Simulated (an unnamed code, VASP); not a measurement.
# Two plane-wave programs on NaZr3

The input INCAR:

```
PREC     = Accurate       # precision mode
ENCUT    = 500            # plane-wave cutoff, eV
EDIFF    = 1E-7           # SCF threshold, eV
ISMEAR   = 0              # smearing method
SIGMA    = 0.1            # smearing width, eV
LREAL    = F              # projectors in reciprocal space
LASPH    = T              # aspherical terms in the spheres
NELM     = 120            # most SCF steps
ALGO     = Normal         # electronic algorithm
ISIF     = 3              # what is computed and relaxed
LWAVE    = F              # write WAVECAR
LCHARG   = F              # write CHGCAR
GGA      = PE             # functional
IBRION   = 2              # ionic algorithm
NSW      = 90             # ionic steps
EDIFFG   = -0.04          # ionic threshold
GGA_COMPAT= F            
NELMIN   = 4
```

The input KPOINTS:

```
regular mesh
0
Gamma
  4 4 4
```

POSCAR

```
NaZr3
1.0
    4.0791756713      0.0000000000      0.0000000000
    0.0000000000      4.0791756713      0.0000000000
    0.0000000000      0.0000000000      4.0791756713
Na Zr
1 3
Direct
    0.0000000000      0.0000000000      0.0000000000
    0.0000000000      0.5000000000      0.5000000000
    0.5000000000      0.0000000000      0.5000000000
    0.5000000000      0.5000000000      0.0000000000
```

Input for the unnamed code:

```yaml
crystal:
  lattice:
    - [4.0791756713, 0.0, 0.0]
    - [0.0, 4.0791756713, 0.0]
    - [0.0, 0.0, 4.0791756713]
  atoms:
    - { symbol: Na, position: [0.0, 0.0, 0.0] }
    - { symbol: Zr, position: [0.0, 0.5, 0.5] }
    - { symbol: Zr, position: [0.5, 0.0, 0.5] }
    - { symbol: Zr, position: [0.5, 0.5, 0.0] }
basis:
  ecutwfc: 420
kpoints:
  mp_grid: { grid: [4, 4, 4] }
hamiltonian:
  xc: pbe
scf:
  occupations: { method: gaussian, width: 0.1 }
  lower_state_search: "off"
output:
  forces: true
  stress: true
  eigenvalues: true
relax:
  adjacent_minimum: "off"
  f_tol: 0.04
  max_steps: 70
  cell: { stress_tol: 0.4 }
```

Alike in both runs: task relaxation of cell and atoms; functional PBE; k mesh 4 × 4 × 4; occupations gaussian, width 0.1 eV; no spin polarisation.

```csv
,VASP,unnamed code
version,VASP 6.6.1,unnamed code
potentials or method,"VASP PAW PBE potentials, release 64 (Na_pv, Zr_sv)","scalar-relativistic, plane waves, PAW"
plane-wave cutoff (eV),500,420
valence electrons in the cell,43,45
```

|  | VASP | unnamed code | unnamed code less VASP |
| --- | --- | --- | --- |
| gap on the k mesh at the Fermi level, each at its own relaxed structure (eV) | none | none | - |
| relaxed volume (Å³/atom) | 23.26 | 23.24 | -0.026 |
| relaxed length of the cell vector where the two differ most in proportion (Å) | 4.532 | 4.530 | -0.0017 |

A gap of «none» marks a metal or a gap that the smearing closes. VASP's potentials hold 43 valence electrons a cell and the unnamed code's 45, so a difference there can come from the potentials and not from the codes.

The k mesh is coarse, so the values compare programs but aren't converged. Noted on VASP's run: the volume moved by over 15 %.

Run times:

|  | unnamed code | VASP |
| --- | --- | --- |
| wall time | 8.8 s | not given |
| run on | 1 thread | 1 core |
| processor | Arm Neoverse V1 | Intel Xeon 8259CL |
| launch command | `dft run input.yaml --threads 1 --pin off --max-ram 2560MiB --backend cpu --events-out ev --progress --plain --runs-dir out` | `mpirun -np 1 vasp_std > vasp.out` |

Each time is that of a single run on a host shared with other jobs, which can slow it. The unnamed code's time covers its whole relaxation, of 6 steps. The unnamed code was a development build.
